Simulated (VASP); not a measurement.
Here is a VASP 6.6.1 calculation.

The input POSCAR:

```
Ir
1.0
    0.0000000000      1.9123889513      1.9123889513
    1.9123889513      0.0000000000      1.9123889513
    1.9123889513      1.9123889513      0.0000000000
Ir
1
Direct
    0.0000000000      0.0000000000      0.0000000000
```

Contents of INCAR.step1:

```
SYSTEM = Ir
PREC     = Accurate       ! precision mode
ENCUT    = 520            ! plane-wave cutoff, eV
EDIFF    = 1E-5           ! SCF threshold, eV
ISMEAR   = -1             ! smearing method
SIGMA    = 0.05           ! smearing width, eV
LREAL    = .False.        ! projectors in reciprocal space
LASPH    = .True.         ! aspherical terms in the spheres
NELM     = 100            ! most SCF steps
ALGO     = Normal         ! electronic algorithm
ISIF     = 2              ! what is computed and relaxed
LWAVE    = .True.         ! write WAVECAR
LCHARG   = .False.        ! write CHGCAR
GGA      = PE             ! functional
NBANDS   = 10             ! bands
```

INCAR.step2

```
SYSTEM = Ir
PREC     = Accurate       ! precision mode
ENCUT    = 520            ! plane-wave cutoff, eV
EDIFF    = 1E-6           ! SCF threshold, eV
ISMEAR   = -1             ! smearing method
SIGMA    = 0.05           ! smearing width, eV
LREAL    = .False.        ! projectors in reciprocal space
LASPH    = .True.         ! aspherical terms in the spheres
NELM     = 100            ! most SCF steps
ALGO     = Normal         ! electronic algorithm
ISIF     = 2              ! what is computed and relaxed
LWAVE    = .False.        ! write WAVECAR
LCHARG   = .False.        ! write CHGCAR
GGA      = PE             ! functional
LHFCALC  = .True.         ! exact exchange
AEXX     = 1.0            ! exact-exchange fraction
ALDAC    = 0.0          
AGGAC    = 0.0          
PRECFOCK = Normal       
ISTART   = 1            
NBANDS   = 10             ! bands
```

The input KPOINTS:

```
regular mesh
0
Gamma
  6 6 6
  0 0 0
```

Potentials or basis: VASP PAW PBE potentials, release 64 (Ir).

Run with:

```sh
$ cat potpaw_PBE.64/Ir/POTCAR > POTCAR
$ cp INCAR.step1 INCAR
$ mpirun -np 1 vasp_std > vasp.out
$ cp INCAR.step2 INCAR
$ mpirun -np 1 vasp_std > vasp.out
```

Problem. Estimate the pressure.

Solution. 15.6 GPa.

Problem. Estimate the band gap on the k mesh.

Solution. Zero (an odd number of electrons rules out a gap without spin polarisation).

Caveat: the k points lie up to 0.47 Å⁻¹ apart, too coarse for converged energies and pressures of a metal; the PAW data sets were made with another functional, which shifts forces and pressure a little; spin-orbit coupling is left out, which moves the levels of the heavy elements.

The HF single point behind this needed 43 min of wall time on one MPI rank of Intel Xeon 8259CL. The host was shared with other jobs, which can slow a run.
